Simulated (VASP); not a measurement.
# LiF (Fm-3m) in VASP: notebook, part 2 of 2

VASP 6.6.1. Earlier steps stand in the parts before.

### 4 Relaxation of cell and atoms, LDA

This run uses another cell than the first one, of 8.17 Å³/atom.

File INCAR:

```
SYSTEM = LiF
  PREC = Accurate
  ENCUT = 750
  EDIFF = 1E-7
  ISMEAR = 0
  SIGMA = 0.02
  LREAL = .FALSE.
  LASPH = .TRUE.
  NELM = 120
  ALGO = Normal
  ISIF = 3
  LWAVE = .FALSE.
  LCHARG = .FALSE.
  IBRION = 2
  NSW = 100
  EDIFFG = -0.005
  GGA_COMPAT = .FALSE.
  NELMIN = 4
```

File KPOINTS:

```
Automatic mesh
0
G
  10 10 10
  0 0 0
```

File POSCAR:

```
LiF
1.0
    0.0000000000      2.0140000000      2.0140000000
    2.0140000000      0.0000000000      2.0140000000
    2.0140000000      2.0140000000      0.0000000000
Li F
1 1
Direct
    0.0000000000      0.0000000000      0.0000000000
    0.5000000000      0.5000000000      0.5000000000
```

Potentials or basis: VASP PAW LDA potentials, release 64 (Li_sv, F).

On the command line:

```bash
cat potpaw_LDA.64/Li_sv/POTCAR potpaw_LDA.64/F/POTCAR > POTCAR
mpirun -np 1 vasp_std > vasp.out
```

OUTCAR:

```text
SYSTEM = LiF
   PREC = Accurate
   ENCUT = 750
   EDIFF = 1E-7
   ISMEAR = 0
   LREAL = .FALSE.
   LASPH = .TRUE.
   NELM = 120
   ISIF = 3
   IBRION = 2
   NSW = 100
   EDIFFG = -0.005
   NELMIN = 4

 ion  position               nearest neighbor table
   1  0.000  0.000  0.000-   2 2.01   2 2.01   2 2.01   2 2.01   2 2.01   2 2.01
   2  0.500  0.500  0.500-   1 2.01   1 2.01   1 2.01   1 2.01   1 2.01   1 2.01

  LATTYP: Found a face centered cubic cell.
 ALAT       =     4.0280000000

  Lattice vectors:

 A1 = (   0.0000000000,   2.0140000000,   2.0140000000)
 A2 = (   2.0140000000,   0.0000000000,   2.0140000000)
 A3 = (   2.0140000000,   2.0140000000,   0.0000000000)

Analysis of symmetry for initial positions (statically):
=====================================================================
 Subroutine PRICEL returns:
 Original cell was already a primitive cell.

 Routine SETGRP: Setting up the symmetry group for a
 face centered cubic supercell.

 Subroutine GETGRP returns: Found 48 space group operations
 (whereof 48 operations were pure point group operations)
 out of a pool of 48 trial point group operations.

The static configuration has the point symmetry O_h .

Analysis of symmetry for dynamics (positions and initial velocities):
=====================================================================
 Subroutine PRICEL returns:
 Original cell was already a primitive cell.

 Routine SETGRP: Setting up the symmetry group for a
 face centered cubic supercell.

 Subroutine GETGRP returns: Found 48 space group operations
 (whereof 48 operations were pure point group operations)
 out of a pool of 48 trial point group operations.

The dynamic configuration has the point symmetry O_h .

 Subroutine INISYM returns: Found 48 space group operations
 (whereof 48 operations are pure point group operations),
 and found     1 'primitive' translations

----------------------------------------------------------------------------------------

[... 133 lines left out ...]

 number of electron      10.0000002 magnetization

 Free energy of the ion-electron system (eV)
  ---------------------------------------------------
  ext. energy  EPLUGINS =         0.00000000
  ---------------------------------------------------
  free energy    TOTEN  =       -10.47648333 eV

  energy without entropy =      -10.47648333  energy(sigma->0) =      -10.47648333

------------------------ aborting loop because EDIFF is reached ----------------------------------------

  FORCE on cell =-STRESS in cart. coord.  units (eV):
  Direction    XX          YY          ZZ          XY          YZ          ZX
  --------------------------------------------------------------------------------------
  -------------------------------------------------------------------------------------
  Total       -0.7111921     -0.7111921     -0.7111921      0.0000000     -0.0000000      0.0000000
  in kB      -69.7411550    -69.7411550    -69.7411550      0.0000000     -0.0000000      0.0000000
  external PRESSURE =     -69.7411550 kB  Pullay stress =       0.0000000 kB
[... 95 lines left out ...]
--------------------------------------- Ionic step        4  -------------------------------------------

 number of electron       9.9999997 magnetization

 Free energy of the ion-electron system (eV)
  ---------------------------------------------------
  ext. energy  EPLUGINS =         0.00000000
  ---------------------------------------------------
  free energy    TOTEN  =       -10.51082761 eV

  energy without entropy =      -10.51082761  energy(sigma->0) =      -10.51082761

 E-fermi :  -0.5388     XC(G=0): -11.1437

 val. band max:       -0.6951968922   @ k =   0.0000   0.0000   0.0000
 cond. band min:       9.0207648995   @ k =   0.0000   0.0000   0.0000
 fundamental gap:      9.7159617917
 Fermi energy:        -0.5387520952

 k-point     1 :       0.0000    0.0000    0.0000
  band No.  band energies     occupation
      1     -40.2668      2.00000
      2     -20.5328      2.00000
      3      -0.6952      2.00000
      4      -0.6952      2.00000
      5      -0.6952      2.00000
      6       9.0208      0.00000
      7      23.9921      0.00000
      8      23.9921      0.00000
      9      23.9921      0.00000
[... 265 lines left out ...]
 k-point    24 :       0.4000    0.3000    0.0000
  band No.  band energies     occupation
      1     -40.1622      2.00000
      2     -19.8765      2.00000
      3      -3.3969      2.00000
      4      -1.7302      2.00000
      5      -1.5978      2.00000
      6      12.9427      0.00000
      7      16.2282      0.00000
      8      18.4553      0.00000
      9      20.0288      0.00000

 [... further k-points ...]

------------------------ aborting loop because EDIFF is reached ----------------------------------------

  FORCE on cell =-STRESS in cart. coord.  units (eV):
  Direction    XX          YY          ZZ          XY          YZ          ZX
  --------------------------------------------------------------------------------------
  -------------------------------------------------------------------------------------
  Total        0.0000186      0.0000186      0.0000186      0.0000000      0.0000000     -0.0000000
  in kB        0.0020013      0.0020013      0.0020013      0.0000000      0.0000000     -0.0000000
  external PRESSURE =       0.0020013 kB  Pullay stress =       0.0000000 kB
[... 17 lines left out ...]
  FREE ENERGIE OF THE ION-ELECTRON SYSTEM (eV)
  ---------------------------------------------------
  free  energy   TOTEN  =       -10.5108276077 eV

  energy  without entropy=      -10.5108276077  energy(sigma->0) =      -10.51082761

 reached required accuracy - stopping structural energy minimisation
```

It took 21 s on 1 thread of Intel Xeon (Emerald Rapids), shared host; peak memory 0.14 GiB.

What came out:

```
Free energy                           : -10.5108 eV
Relaxed volume                        : 7.44 Å³/atom
Relaxed cell                          : a = 2.761 Å, b = 2.761 Å, c = 2.761 Å, α = 60.00°, β = 60.00°, γ = 60.00°
Space group after relaxing (to 0.1 Å) : Fm-3m (No. 225)
Energy gained by relaxing             : 17.2 meV/atom
Ionic steps                           : 4
Pressure after relaxing               : 0.0 GPa
Band gap on the k mesh                : 9.72 eV
```

The path:
| step | energy change (eV) | largest force (eV/Å) | pressure (GPa) | volume (Å³) |
| --- | --- | --- | --- | --- |
| 1 | 0.0000 | 0.0000 | -6.97 | 16.34 |
| 2 | -0.0273 | 0.0000 | -3.45 | 15.51 |
| 3 | -0.0343 | 0.0000 | -0.27 | 14.92 |
| 4 | -0.0343 | 0.0000 | 0.00 | 14.88 |

Final structure:
```
CELL_PARAMETERS angstrom
0.00000 1.95211 1.95211
1.95211 0.00000 1.95211
1.95211 1.95211 0.00000
ATOMIC_POSITIONS crystal
Li 0.00000 0.00000 0.00000
F 0.50000 0.50000 0.50000
```

### 5 Single point, LDA

File INCAR:

```
SYSTEM = LiF
ALGO = Normal
EDIFF = 1E-6
ENCUT = 750
GGA_COMPAT = .FALSE.
ISIF = 2
ISMEAR = 0
LASPH = .TRUE.
LCHARG = .FALSE.
LREAL = .FALSE.
LWAVE = .FALSE.
NBANDS = 12
NELM = 120
PREC = Accurate
SIGMA = 0.02
```

File KPOINTS:

```
k-points
0
G
  10 10 10
  0 0 0
```

File POSCAR:

```
LiF
1.0
    0.0000000000      1.9544544216      1.9544544216
    1.9544544216      0.0000000000      1.9544544216
    1.9544544216      1.9544544216      0.0000000000
Li F
1 1
Direct
    0.0000000000      0.0000000000      0.0000000000
    0.5000000000      0.5000000000      0.5000000000
```

On the command line:

```bash
cat potpaw_LDA.64/Li_sv/POTCAR potpaw_LDA.64/F/POTCAR > POTCAR
mpirun -np 1 vasp_std > vasp.out
```

It took 8.1 s on 1 thread of Intel Xeon 8481C, shared host; peak memory 0.14 GiB.

It converged, with:

| Item | Value |
| --- | --- |
| Free energy | -10.5068 eV |
| Pressure | -0.5 GPa |
| Band gap on the k mesh | 9.68 eV |

Levels at points of the mesh, in eV from the valence-band top:
| k point | band 3 | band 4 | band 5 | band 6 | band 7 | band 8 |
| --- | --- | --- | --- | --- | --- | --- |
| (0.00, 0.00, 0.00) | 0.00 | 0.00 | 0.00 | 9.68 | 24.64 | 24.64 |
| (0.50, 0.00, 0.00) | -2.87 | -0.26 | -0.26 | 10.85 | 17.46 | 19.12 |
| (0.50, 0.50, 0.00) | -3.53 | -1.18 | -1.18 | 15.28 | 16.45 | 18.24 |

A k mesh can miss the band edges. Expect the measured gap to be larger: semilocal functionals such as LDA lack the derivative discontinuity.

### 6 Summary

```tsv
task	cell	gap on the mesh (eV)	pressure (GPa)	relaxed volume (Å³/atom)
single point	a = 2.764 Å, angles 60.0°, 2 atoms	9.68	-0.5	-
relaxation of cell and atoms	relaxed from a = 2.764 Å, angles 60.0°, 2 atoms	9.74	0.0	7.42
relaxation of cell and atoms	relaxed from a = 2.848 Å, angles 60.0°, 2 atoms	9.72	0.0	7.44
```

Alike in all rows: level LDA; potentials or basis VASP PAW LDA potentials, release 64 (Li_sv, F); no spin polarisation; k mesh 10 × 10 × 10; cutoff (eV) 750; smearing gaussian 0.02 eV.

Absolute energies hang on the potentials; compare differences alone.
